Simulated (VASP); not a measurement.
Set up this calculation in VASP 6.6.1, as the native input.

| Property | Result |
| --- | --- |
| Task | single point |
| Functional | LDA |
| Potentials or basis | VASP PAW LDA potentials, release 64 (Sr_sv, Mg) |
| Cutoff | 600 eV |
| k mesh | 3 × 3 × 2 |
| Occupations | fermi-dirac, width 0.02 eV |
| Spin | no spin polarisation |
| Dipole correction | no |
| Further INCAR settings | ALGO = Normal; EDIFF = 1e-06; NBANDS = 13 |

The structure of SrMg lies in POSCAR:

```
SrMg
1.0
    4.0516740000      0.0000000000      0.0000000000
   -2.0258370000      3.5088530000      0.0000000000
    0.0000000000      0.0000000000      5.5893800000
Sr Mg
1 1
Direct
    0.0003148873     -0.0002851919     -0.0001368090
    0.6655314920      0.3343614553      0.5004931977
```

The input as run:

INCAR

```
SYSTEM = SrMg
  PREC = Accurate
  ENCUT = 600
  EDIFF = 1E-6
  ISMEAR = -1
  SIGMA = 0.02
  LREAL = .FALSE.
  LASPH = .TRUE.
  NELM = 120
  ALGO = Normal
  ISIF = 2
  LWAVE = .FALSE.
  LCHARG = .FALSE.
  GGA = CA
  NBANDS = 13
  GGA_COMPAT = .FALSE.
```

KPOINTS

```
Automatic mesh
0
G
  3 3 2
  0 0 0
```

Potentials or basis: VASP PAW LDA potentials, release 64 (Sr_sv, Mg).

Launch:

```bash
$ cat potpaw_LDA.64/Sr_sv/POTCAR potpaw_LDA.64/Mg/POTCAR > POTCAR
$ mpirun -np 1 vasp_std > vasp.out
```

Results of the run:

| Item | Value |
| --- | --- |
| Pressure | -1.6 GPa |
| Largest force | 0.009 eV/Å |
| Band gap on the k mesh | zero (bands 6 and 7 overlap by 0.47 eV) |

Caveat: the k points lie up to 0.60 Å⁻¹ apart.

Wall time 8.4 s on 1 thread of Intel(R) Xeon(R) Processor (Emerald Rapids) (shared host), peak memory 0.18 GiB.
